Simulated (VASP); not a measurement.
B3As4:

```xyz
7
Lattice="4.8072 0.0000 0.0000 0.0000 4.8072 0.0000 0.0000 0.0000 4.9755" Properties=species:S:1:pos:R:3 pbc="T T T"
B     0.0000    0.0000    0.0000
B     0.0000    0.0000    2.4878
B     2.4036    2.4036    0.0000
As    1.2282    1.2282    1.2922
As    3.5790    3.5790    1.2922
As    3.5790    1.2282    3.6833
As    1.2282    3.5790    3.6833
```

The cell was generated, and may not be a known phase.

| Item | Value |
| --- | --- |
| Program | VASP 6.6.1 |
| Task | relaxation of cell and atoms |
| Functional | PBE |
| Potentials or basis | VASP PAW PBE potentials, release 64 (B, As) |
| Cutoff | 500 eV |
| k mesh | 4 × 4 × 3 |
| Occupations | gaussian, width 0.2 eV |
| Spin | no spin polarisation |

At the start: pressure -3.3 GPa; volume 16.43 Å³/atom.

Task: Where does the relaxation end?

Result: Over 12 steps the energy falls by 167.7 meV/atom and the volume is 16.67 Å³/atom (+1.5 %); space group P-42m (No. 111, to 0.1 Å) before and after.

The path:
| step | energy change (eV) | largest force (eV/Å) | pressure (GPa) | volume (Å³) |
| --- | --- | --- | --- | --- |
| 1 | 0.0000 | 0.8358 | -3.29 | 114.98 |
| 2 | -0.2958 | 0.6067 | 1.96 | 109.40 |
| 3 | -0.3670 | 0.4198 | 6.55 | 105.68 |
| 4 | -0.5360 | 0.4230 | 6.71 | 105.92 |
| 5 | -0.8843 | 0.1460 | 7.68 | 106.35 |
| 6 | -0.0792 | 1.9215 | 13.89 | 105.88 |
| 7 | -0.9203 | 0.2678 | 8.52 | 106.39 |
| 8 | -1.1231 | 0.2796 | 2.51 | 112.32 |
| 9 | -1.1439 | 0.4213 | -0.03 | 115.48 |
| 10 | -1.1442 | 0.4048 | 0.24 | 115.12 |
| 11 | -1.1644 | 0.2387 | 0.14 | 115.81 |
| 12 | -1.1739 | 0.0539 | 0.06 | 116.67 |

Final structure:
```yaml
crystal:
  lattice:
    - [4.50489, 0.00000, 0.00000]
    - [0.00000, 4.50489, 0.00000]
    - [0.00000, 0.00000, 5.74916]
  atoms:
    - { symbol: B, position: [0.00000, 0.00000, 0.00000] }
    - { symbol: B, position: [0.00000, 0.00000, 0.50000] }
    - { symbol: B, position: [0.50000, 0.50000, 0.00000] }
    - { symbol: As, position: [0.23794, 0.23794, 0.22530] }
    - { symbol: As, position: [0.76206, 0.76206, 0.22530] }
    - { symbol: As, position: [0.76206, 0.23794, 0.77470] }
    - { symbol: As, position: [0.23794, 0.76206, 0.77470] }
```

Caveat: the k points lie up to 0.36 Å⁻¹ apart in the final cell, too coarse for converged energies and pressures of a metal; a cell axis changed by over 15 % at a fixed basis, so the end point is rough; an odd number of electrons without spin polarisation forces a metal; a magnetic or distorted state may lie lower; the relaxation stopped at a loose force limit of 0.08 eV/Å, so its end isn't a converged minimum.

Cost: the PBE cell relaxation behind this (7 atoms in its input) took 4.6 min on one MPI rank of Intel Xeon 8481C. Command: `mpirun -np 1 vasp_std > vasp.out`. The host was shared with other jobs.
